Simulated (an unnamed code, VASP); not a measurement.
**WSe2: VASP beside the unnamed code**

File INCAR:

```
SYSTEM = WSe2
ALGO = Normal ; EDIFF = 1E-7
ENCUT = 520 ; GGA = PS
ISIF = 2 ; ISMEAR = 0
LASPH = .TRUE. ; LCHARG = .FALSE.
LREAL = .FALSE. ; LWAVE = .FALSE.
NBANDS = 20 ; NELM = 60
PREC = Accurate ; SIGMA = 0.05
```

File KPOINTS:

```
k-points
0
G
  12 12 2
  0 0 0
```

Contents of POSCAR:

```
WSe2
1.0
    3.3179375931      0.0000000000      0.0000000000
   -1.6589687966      2.9596207911      0.0000000000
    0.0000000000      0.0000000000     16.6581424200
W Se
1 2
Direct
    0.0000000000      0.0000000000      0.0000000000
    0.3333333333      0.6666666667      0.0997865200
    0.3333333333      0.6666666667      0.9002134800
```

Input for the unnamed code:

```yaml
crystal:
  lattice:
    - [3.3179375931, 0.0, 0.0]
    - [-1.6589687966, 2.9596207911, 0.0]
    - [0.0, 0.0, 16.65814242]
  atoms:
    - { symbol: W, position: [0.0, 0.0, 0.0] }
    - { symbol: Se, position: [0.3333333333, 0.6666666667, 0.09978652] }
    - { symbol: Se, position: [0.3333333333, 0.6666666667, 0.90021348] }
basis:
  ecutwfc: 420
kpoints:
  mp_grid: { grid: [12, 12, 2] }
hamiltonian:
  xc: pbesol
scf:
  occupations: { method: gaussian, width: 0.05 }
output:
  forces: true
  stress: true
  eigenvalues: true
```

Change from the starting cell: strain +0.0300 x Voigt [0, 1, 0, 0, 0, 0], atoms carried along.

Alike in both runs: task single point; functional PBEsol; k mesh 12 × 12 × 2; occupations gaussian, width 0.05 eV; no spin polarisation.

|  | VASP | unnamed code |
| --- | --- | --- |
| version | VASP 6.6.1 | unnamed code |
| potentials or method | VASP PAW PBE potentials, release 64 (W_sv, Se) | scalar-relativistic, plane waves, PAW |
| plane-wave cutoff (eV) | 520 | 420 |
| valence electrons in the cell | 26 | 46 |

The unnamed code gave:

* gap on the k mesh at the Fermi level (eV): 1.38
* least direct gap on the mesh (eV): 1.38
* rms of the force components (eV/Å): 0.213

Task: What did VASP give for the same quantities?

Result: gap on the k mesh at the Fermi level (eV): 1.37; least direct gap on the mesh (eV): 1.37; rms of the force components (eV/Å): 0.190.

VASP's potentials were made for PBE, not for PBEsol. Atom by atom the forces differ by 0.024 eV/Å (rms over components). VASP's potentials hold 26 valence electrons a cell and the unnamed code's 46, so a difference there can come from the potentials and not from the codes.

Spin-orbit coupling is off throughout.

How long it took:

- unnamed code: 50 s of wall time on 1 thread of an Intel Xeon at 2.5 GHz (Skylake/Cascade Lake), started by `dft run input.yaml --threads 1 --pin off --max-ram 2560MiB --backend cpu --events-out ev --progress --plain --runs-dir out`.

Each time is that of a single run on a shared host, so it is rough. A run may also have computed things that aren't shown. The unnamed code was a development build.
